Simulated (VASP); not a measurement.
# Ga3HN3 in VASP: further runs

Ga3HN3 is run at these levels: PBE; tasks: single point.

Everything below comes from runs of VASP 6.6.1. Logs are shortened: lines on timing, memory, paths and dates and some standing lists are left out, and cuts for length are marked.

## (1) The cell of the first run

The cell holds a slab with vacuum, 7 atoms: a = 3.217 Å, b = 3.217 Å, c = 21.220 Å, α = 90.00°, β = 90.00°, γ = 90.00°.

## (2) Single point, PBE, collinear spin

Contents of INCAR:

```
  ALGO = Normal
  DIPOL = 0.5 0.5 0.348
  EDIFF = 1E-6
  ENCUT = 520
  GGA = PE
  IDIPOL = 3
  ISIF = 2
  ISMEAR = 0
  ISPIN = 2
  LASPH = T
  LCHARG = F
  LDIPOL = T
  LORBIT = 11
  LREAL = F
  LWAVE = F
  MAGMOM = 0 0 0 0 0 0 1
  NBANDS = 40
  NELM = 150
  PREC = Accurate
  SIGMA = 0.05
```

Contents of KPOINTS:

```
k-points
0
Gamma
  8 8 1
```

Contents of POSCAR:

```
Ga3HN3
1.0
    3.2165072845      0.0000000000      0.0000000000
    0.0000000000      3.2165072845      0.0000000000
    0.0000000000      0.0000000000     21.2198072894
N Ga H
3 3 1
Direct
    0.0000000000      0.5000000000      0.1885031257
    0.5000000000      0.0000000000      0.2956866680
    0.0000000000      0.5000000000      0.4029970640
    0.5000000000      0.5000000000      0.2420948968
    0.0000000000      0.0000000000      0.3470972838
    0.5000000000      0.5000000000      0.4580535137
    0.7500000000      0.8750000000      0.5018543038
```

Potentials or basis: VASP PAW PBE potentials, release 64 (N, Ga_d, H).

Started as:

```
cat potpaw_PBE.64/N/POTCAR potpaw_PBE.64/Ga_d/POTCAR potpaw_PBE.64/H/POTCAR > POTCAR
mpirun -np 1 vasp_std > vasp.out
```

OUTCAR:

```text
EDIFF = 1E-6
   ENCUT = 520
   GGA = PE
   ISIF = 2
   ISMEAR = 0
   ISPIN = 2
   LASPH = T
   LORBIT = 11
   LREAL = F
   NELM = 150
   PREC = Accurate

 ion  position               nearest neighbor table
   1  0.000  0.500  0.189-   4 1.97   4 1.97
   2  0.500  0.000  0.296-   5 1.94   5 1.94   4 1.97   4 1.97
   3  0.000  0.500  0.403-   6 1.99   6 1.99   5 2.00   5 2.00
   4  0.500  0.500  0.242-   1 1.97   1 1.97   2 1.97   2 1.97
   5  0.000  0.000  0.347-   2 1.94   2 1.94   3 2.00   3 2.00
   6  0.500  0.500  0.458-   7 1.72   3 1.99   3 1.99
   7  0.750  0.875  0.502-   6 1.72

  LATTYP: Found a simple tetragonal cell.
 ALAT       =     3.2165072845
 C/A-ratio  =     6.5971581633

  Lattice vectors:

 A1 = (   3.2165072845,   0.0000000000,   0.0000000000)
 A2 = (   0.0000000000,   3.2165072845,   0.0000000000)
 A3 = (   0.0000000000,   0.0000000000,  21.2198072894)

Analysis of symmetry for initial positions (statically):
=====================================================================
 Subroutine PRICEL returns:
 Original cell was already a primitive cell.

 Routine SETGRP: Setting up the symmetry group for a
 simple tetragonal supercell.

 Subroutine GETGRP returns: Found  1 space group operations
 (whereof  1 operations were pure point group operations)
 out of a pool of 16 trial point group operations.

The static configuration has the point symmetry C_1 .

Analysis of symmetry for dynamics (positions and initial velocities):
=====================================================================
 Subroutine PRICEL returns:
 Original cell was already a primitive cell.

 Routine SETGRP: Setting up the symmetry group for a
 simple tetragonal supercell.

 Subroutine GETGRP returns: Found  1 space group operations
 (whereof  1 operations were pure point group operations)
 out of a pool of 16 trial point group operations.

The dynamic configuration has the point symmetry C_1 .

Analysis of structural, dynamic, and magnetic symmetry:
=====================================================================
 Subroutine PRICEL returns:
 Original cell was already a primitive cell.

 Routine SETGRP: Setting up the symmetry group for a
 simple tetragonal supercell.

 Subroutine GETGRP returns: Found  1 space group operations
 (whereof  1 operations were pure point group operations)
 out of a pool of 16 trial point group operations.

The overall configuration has the point symmetry C_1 .

 Subroutine INISYM returns: Found  1 space group operations
 (whereof  1 operations are pure point group operations),
 and found     1 'primitive' translations

----------------------------------------------------------------------------------------

                                     Primitive cell

  volume of cell :     219.5384

  direct lattice vectors                    reciprocal lattice vectors
     3.216507285  0.000000000  0.000000000     0.310896234  0.000000000  0.000000000
     0.000000000  3.216507285  0.000000000     0.000000000  0.310896234  0.000000000
     0.000000000  0.000000000 21.219807289     0.000000000  0.000000000  0.047125781

  length of vectors
     3.216507285  3.216507285 21.219807289     0.310896234  0.310896234  0.047125781

  position of ions in fractional coordinates (direct lattice)
     0.000000000  0.500000000  0.188503126
     0.500000000  0.000000000  0.295686668
     0.000000000  0.500000000  0.402997064
     0.500000000  0.500000000  0.242094897
     0.000000000  0.000000000  0.347097284
     0.500000000  0.500000000  0.458053514
     0.750000000  0.875000000  0.501854304

  ion indices of the primitive-cell ions
   primitive index   ion index
                 1           1
                 2           2
                 3           3
[... 59 lines left out ...]
   number of dos      NEDOS =    301   number of ions     NIONS =      7
   total plane-waves  NPLWV =  92160
   dimension x,y,z NGX =    24 NGY =   24 NGZ =  160
   dimension x,y,z NGXF=    48 NGYF=   48 NGZF=  320
   ions per type =               3   3   1
   NGX,Y,Z   is equivalent  to a cutoff of  12.40, 12.40, 12.54 a.u.
   NGXF,Y,Z  is equivalent  to a cutoff of  24.81, 24.81, 25.07 a.u.
 SYSTEM =  unknown system
   PREC   = accura    normal or accurate (medium, high low for compatibility)
   ISTART =      0    job   : 0-new  1-cont  2-samecut
   ICHARG =      2    charge: 1-file 2-atom 10-const
   ISPIN  =      2    spin polarized calculation?
   LNONCOLLINEAR =      F non collinear calculations
   LSORBIT =      F    spin-orbit coupling
   LASPH  =      T    aspherical Exc in radial PAW
   ENCUT  =  520.0 eV  38.22 Ry    6.18 a.u.   5.98  5.98 39.45*2*pi/ulx,y,z
   NELM   =    150;   NELMIN=  2; NELMDL= -5     # of ELM steps
   EDIFF  = 0.1E-05   stopping-criterion for ELM
   LREAL  =      F    real-space projection
   EDIFFG = 0.1E-04   stopping-criterion for IOM
   NSW    =      0    number of steps for IOM
   IBRION =     -1    ionic relax: 0-MD 1-quasi-New 2-CG
   NFREE  =      0    steps in history (QN), initial steepest desc. (CG)
   ISIF   =      2    stress and relaxation
   ISYM   =      2    0-nonsym 1-usesym 2-fastsym
   POTIM  = 0.5000    time-step for ionic-motion
   TEBEG  =    0.0;   TEEND  =   0.0 temperature during run
   PSTRESS=    0.0 pullay stress
   NELECT =      55.0000    total number of electrons
   NUPDOWN=      -1.0000    fix difference up-down
   EMIN   =  10.00;   EMAX   =-10.00  energy-range for DOS
   EFERMI =   0.00;   METHOD = LEGACY
   ISMEAR =     0;   SIGMA  =   0.05  broadening in eV -4-tet -1-fermi 0-gaus
   EFERMI_NEDOS =   21; number of points for ismear=-14 and -15
   IALGO  =     38    algorithm
   IMIX   =      4    mixing-type and parameters
     AMIX     =   0.40;   BMIX     =  1.00
     AMIX_MAG =   1.60;   BMIX_MAG =  1.00
  volume/ion in A,a.u.               =      31.36       211.65
  Fermi-wavevector in a.u.,A,eV,Ry     =   1.032030  1.950253 14.491367  1.065085
  Thomas-Fermi vector in A             =   2.166207
   LORBIT       =     11    0 simple, 1 ext, 2 COOP (PROOUT), +10 PAW based schemes
   GGA     = PE    functional components
   LHFCALC =     F    Hartree Fock is set to
   AEXX    =    0.0000 exact exchange contribution
   IVDW    =     0    specifies the selected vdW correction
   LEPSILON=     F    determine dielectric tensor
   LRPA    =     F    only Hartree local field effects (RPA)
 spin polarized calculation
 Gauss-broadening in eV      SIGMA  =   0.05
  energy-cutoff  :      520.00
  volume of cell :      219.54
 maximum number of plane-waves:      5966
   NGX = 11   NGY = 11   NGZ = 79

 dipolmoment           0.000000      0.000000      0.069305 electrons x Angstroem

 number of electron      55.0000025 magnetization       0.0220394

 number of electron      55.0000025 magnetization      -0.1085651

 dipolmoment           0.000000      0.000000     -0.242000 electrons x Angstroem

 Free energy of the ion-electron system (eV)
  ---------------------------------------------------
  ext. energy  EPLUGINS =         0.00000000
  ---------------------------------------------------
  free energy    TOTEN  =       -34.43826614 eV

  energy without entropy =      -34.43241741  energy(sigma->0) =      -34.43534177

 E-fermi :  -2.0648     XC(G=0):  -4.7214

 val. band max:       -2.0683885915   @ k =   0.1250   0.3750   0.0000
 cond. band min:      -2.0590445025   @ k =  -0.1250   0.2500   0.0000
 fundamental gap:      0.0093440890
 Fermi energy:        -2.0647928241

 spin component 1

 k-point     1 :       0.0000    0.0000    0.0000
  band No.  band energies     occupation
      1     -18.6510      1.00000
      2     -17.9645      1.00000
      3     -17.3551      1.00000
      4     -17.3209      1.00000
      5     -17.2911      1.00000
      6     -17.2400      1.00000
[... 997 lines left out ...]
     38       6.4430      0.00000
     39       7.0191      0.00000

 [... further k-points ...]

 spin component 2

 k-point     1 :       0.0000    0.0000    0.0000
  band No.  band energies     occupation
      1     -18.6522      1.00000
      2     -17.9886      1.00000
      3     -17.3521      1.00000
      4     -17.3181      1.00000
      5     -17.2882      1.00000
      6     -17.2380      1.00000
[... 997 lines left out ...]
     38       6.4549      0.00000
     39       7.0254      0.00000

 [... further k-points ...]

 [bands above 39 left out]

------------------------ aborting loop because EDIFF is reached ----------------------------------------

 vacuum level on the upper side and lower side of the slab       (xc-potential included)        -2.061         2.066

  FORCE on cell =-STRESS in cart. coord.  units (eV):
  Direction    XX          YY          ZZ          XY          YZ          ZX
  --------------------------------------------------------------------------------------
  -------------------------------------------------------------------------------------
  Total       -1.8373863     -1.0798785     -1.3051289     -0.5279054      0.4569706     -2.2039888
  in kB      -13.4091279     -7.8808848     -9.5247476     -3.8526197      3.3349424    -16.0845696
  external PRESSURE =     -10.2715868 kB  Pullay stress =       0.0000000 kB

 VOLUME and BASIS-vectors are now :
 -----------------------------------------------------------------------------
  energy-cutoff  :      520.00
  volume of cell :      219.54
      direct lattice vectors                 reciprocal lattice vectors
     3.216507285  0.000000000  0.000000000     0.310896234  0.000000000  0.000000000
     0.000000000  3.216507285  0.000000000     0.000000000  0.310896234  0.000000000
     0.000000000  0.000000000 21.219807289     0.000000000  0.000000000  0.047125781

 POSITION                                       TOTAL-FORCE (eV/Angst)
 -----------------------------------------------------------------------------------
      0.00000      1.60825      4.00000         0.009762     -0.028736      1.580021
      1.60825      0.00000      6.27441         0.046427     -0.040440      0.950744
      0.00000      1.60825      8.55152         0.419360     -0.373695      0.490990
      1.60825      1.60825      5.13721         0.008987      0.021419     -2.406469
      0.00000      0.00000      7.36534         0.108782      0.100008     -0.235718
      1.60825      1.60825      9.71981         0.698717      0.267133     -0.406174
      2.41238      2.81444     10.64925        -1.292036      0.054312      0.026607
 -----------------------------------------------------------------------------------
    total drift:                                0.000007     -0.000194      0.000084

  FREE ENERGIE OF THE ION-ELECTRON SYSTEM (eV)
  ---------------------------------------------------
  free  energy   TOTEN  =       -34.4382661381 eV

  energy  without entropy=      -34.4324174094  energy(sigma->0) =      -34.43534177

 vacuum level on the upper side and lower side of the slab         1.908         6.140

 total charge

# of ion       s       p       d       tot
------------------------------------------
    1        1.314   2.151   0.000   3.465
    2        1.239   2.483   0.000   3.722
    3        1.243   2.446   0.000   3.688
    4        0.795   0.865  10.144  11.805
    5        0.793   0.856  10.158  11.808
    6        0.863   0.714  10.043  11.619
    7        0.482   0.008   0.000   0.490
--------------------------------------------------
tot          6.730   9.523  30.345  46.597

 magnetization (x)

# of ion       s       p       d       tot
------------------------------------------
    1       -0.006  -0.062   0.000  -0.068
    2       -0.001  -0.025   0.000  -0.026
    3        0.001   0.002   0.000   0.003
    4       -0.002  -0.004  -0.009  -0.015
    5        0.000   0.000  -0.000   0.000
    6        0.004   0.004   0.000   0.009
    7        0.001   0.000   0.000   0.001
--------------------------------------------------
tot         -0.001  -0.085  -0.009  -0.095
```

Run time: 41 min. Hardware: 1 thread of Oxide Virtual Turin-like, shared host; peak memory 0.61 GiB.

What came out:

| Property | Result |
| --- | --- |
| Free energy | -34.4383 eV |
| Largest force | 2.407 eV/Å |
| Net moment | -0.11 μB per cell |
| Site moments | N -0.07, -0.03, +0.00; Ga -0.01, +0.00, +0.01; H +0.00 μB |
| Valence electrons inside the program's atomic spheres | N 3.46, 3.72, 3.69; Ga 11.80, 11.81, 11.62; H 0.49 |

Forces on the atoms (eV/Å):
```
N    0.010 -0.029  1.580
N    0.046 -0.040  0.951
N    0.419 -0.374  0.491
Ga   0.009  0.021 -2.406
Ga   0.109  0.100 -0.236
Ga   0.699  0.267 -0.406
H   -1.292  0.054  0.027
```

## (3) Single point, PBE, collinear spin

Contents of INCAR:

```
ALGO = Normal
DIPOL = 0.5 0.5 0.350
EDIFF = 1E-6
ENCUT = 520
GGA = PE
GGA_COMPAT = F
IDIPOL = 3
ISIF = 2
ISMEAR = 0
ISPIN = 2
LASPH = T
LCHARG = F
LDIPOL = T
LORBIT = 11
LREAL = F
LWAVE = F
MAGMOM = 0 0 0 0 0 0 1
NBANDS = 40
NELM = 200
NELMDL = -8
PREC = Accurate
SIGMA = 0.05
```

KPOINTS is that of step 2.

Contents of POSCAR:

```
Ga3HN3
1.0
    3.2165072845      0.0000000000      0.0000000000
    0.0000000000      3.2165072845      0.0000000000
    0.0000000000      0.0000000000     21.2198073008
N Ga H
3 3 1
Direct
    0.0000000000      0.5000000000      0.1885031256
    0.5000000000      0.0000000000      0.2956866679
    0.0000000000      0.5000000000      0.4029970648
    0.5000000000      0.5000000000      0.2420948967
    0.0000000000      0.0000000000      0.3470972837
    0.5000000000      0.5000000000      0.4580535140
    0.7500000000      0.7500000000      0.5137055163
```

Potentials or basis: VASP PAW PBE potentials, release 64 (N, Ga_d, H).

Started as:

```
cat potpaw_PBE.64/N/POTCAR potpaw_PBE.64/Ga_d/POTCAR potpaw_PBE.64/H/POTCAR > POTCAR
mpirun -np 1 vasp_std > vasp.out
```

Run time: 41 min. Hardware: 1 thread of Oxide Virtual Turin-like, shared host; peak memory 0.61 GiB.

It converged, with:

| Item | Value |
| --- | --- |
| Free energy | -34.4522 eV |
| Largest force | 2.390 eV/Å |
| Net moment | -0.10 μB per cell |
| Site moments | N -0.06, -0.02, +0.00; Ga -0.01, -0.00, +0.00; H +0.00 μB |
| Valence electrons inside the program's atomic spheres | N 3.46, 3.72, 3.69; Ga 11.81, 11.80, 11.65; H 0.51 |

Forces on the atoms (eV/Å):
```
N    0.009 -0.028  1.547
N    0.044 -0.045  1.009
N    0.430 -0.363  0.699
Ga   0.012  0.023 -2.390
Ga   0.111  0.116 -0.344
Ga   0.465  0.379 -0.540
H   -1.072 -0.081  0.018
```

Levels at points of the mesh, in eV from the Fermi level:
Spin up:
```
           k point  band 23  band 24  band 25  band 26  band 27  band 28  band 29  band 30  band 31  band 32
(0.00, 0.00, 0.00)    -2.85    -2.06    -1.86    -0.55    -0.07     0.65     0.99     2.99     3.63     4.34
(0.50, 0.00, 0.00)    -3.47    -2.35    -1.96    -1.63    -0.36     0.57     0.90     4.07     4.89     5.28
(0.00, 0.50, 0.00)    -3.07    -2.40    -1.89    -1.05    -0.39    -0.10     0.18     3.56     4.68     5.25
(0.50, 0.50, 0.00)    -4.27    -3.78    -3.21    -2.59    -0.70    -0.53    -0.31     2.03     3.87     5.21
```
Spin down:
| k point | band 23 | band 24 | band 25 | band 26 | band 27 | band 28 | band 29 | band 30 | band 31 | band 32 |
| --- | --- | --- | --- | --- | --- | --- | --- | --- | --- | --- |
| (0.00, 0.00, 0.00) | -2.90 | -2.07 | -1.89 | -0.77 | -0.11 | 0.89 | 0.92 | 2.92 | 3.65 | 4.35 |
| (0.50, 0.00, 0.00) | -3.48 | -2.35 | -1.99 | -1.69 | -0.75 | 0.56 | 1.18 | 4.06 | 4.88 | 5.28 |
| (0.00, 0.50, 0.00) | -3.06 | -2.40 | -1.91 | -0.94 | -0.42 | -0.15 | -0.11 | 3.56 | 4.68 | 5.26 |
| (0.50, 0.50, 0.00) | -4.28 | -3.80 | -3.21 | -2.62 | -0.91 | -0.45 | -0.29 | 2.03 | 3.82 | 5.21 |
